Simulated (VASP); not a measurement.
Set up this calculation in VASP 6.6.1, as the native input.

| Item | Value |
| --- | --- |
| Task | single point |
| Functional | PBE |
| Potentials or basis | VASP PAW PBE potentials, release 64 (Mg, N, Cl) |
| Cutoff | 520 eV |
| k mesh | 2 × 2 × 2, shifted |
| Occupations | fermi-dirac, width 0.1551 eV |
| Spin | no spin polarisation |
| Dipole correction | no |
| Further INCAR settings | LREAL = Auto; ALGO = Normal; EDIFF = 1e-07; NBANDS = 46 |

The structure of Mg2NCl lies in POSCAR:

```
Mg2NCl
1.0
    3.3661690000     -5.8303750000      0.0000000000
   -3.3661690000     -5.8303750000      0.0000000000
    0.0000000000     -3.8869170000     -6.0840120000
Mg N Cl
8 4 4
Direct
    0.7205249180      0.7090418344      0.3551258610
    0.2503345773      0.7183906968      0.3371081451
    0.7200669206      0.2359141641      0.3394023549
    0.2421551184      0.2244011078      0.3208494658
    0.2390341329      0.3113908684      0.6862744518
    0.7771048306      0.2870334765      0.6448443889
    0.2760573141      0.7552539914      0.6968436288
    0.7809893973      0.7891102016      0.6418996215
    0.0313140272     -0.0029394520      0.5143684792
    0.5166116905     -0.0272938591      0.4908783875
   -0.0067724877      0.4668344524      0.5070412419
    0.5080201330      0.4748842447      0.5180727783
    0.4685277903      0.5102473237      0.0175800113
    0.0040318513      0.4911832688      0.0048426926
    0.4993481233      0.0077964513     -0.0386751374
   -0.0217475586     -0.0330521009      0.0348280049
```

This cell differs from its parent crystal: dynamics (npt langevin) at 1800 K, volume x 1.06, from the last frame before.

One way to write it, as run:

INCAR

```
SYSTEM = Mg2NCl
  PREC = Accurate
  ENCUT = 520
  EDIFF = 1E-7
  ISMEAR = -1
  SIGMA = 0.1551
  LREAL = Auto
  LASPH = .True.
  NELM = 60
  ALGO = Normal
  ISIF = 2
  LWAVE = .False.
  LCHARG = .False.
  GGA = PE
  NBANDS = 46
```

KPOINTS

```
Automatic mesh
0
Gamma
  2 2 2
  0.5 0.5 0.5
```

Potentials or basis: VASP PAW PBE potentials, release 64 (Mg, N, Cl).

Command:

```sh
$ cat potpaw_PBE.64/Mg/POTCAR potpaw_PBE.64/N/POTCAR potpaw_PBE.64/Cl/POTCAR > POTCAR
$ mpirun -np 1 vasp_std > vasp.out
```

Results of the run:

```
Pressure               : -0.1 GPa
Largest force          : 2.697 eV/Å
Band gap on the k mesh : 2.64 eV, indirect (least direct gap 2.65 eV)
```

Caveat: the k points lie up to 0.57 Å⁻¹ apart; forces of over 1 eV/Å act on the atoms, so gaps and moduli don't describe the material at rest.

Run time: 8.5 min on 1 thread of AMD EPYC 7R13 (shared host), peak memory 0.36 GiB.
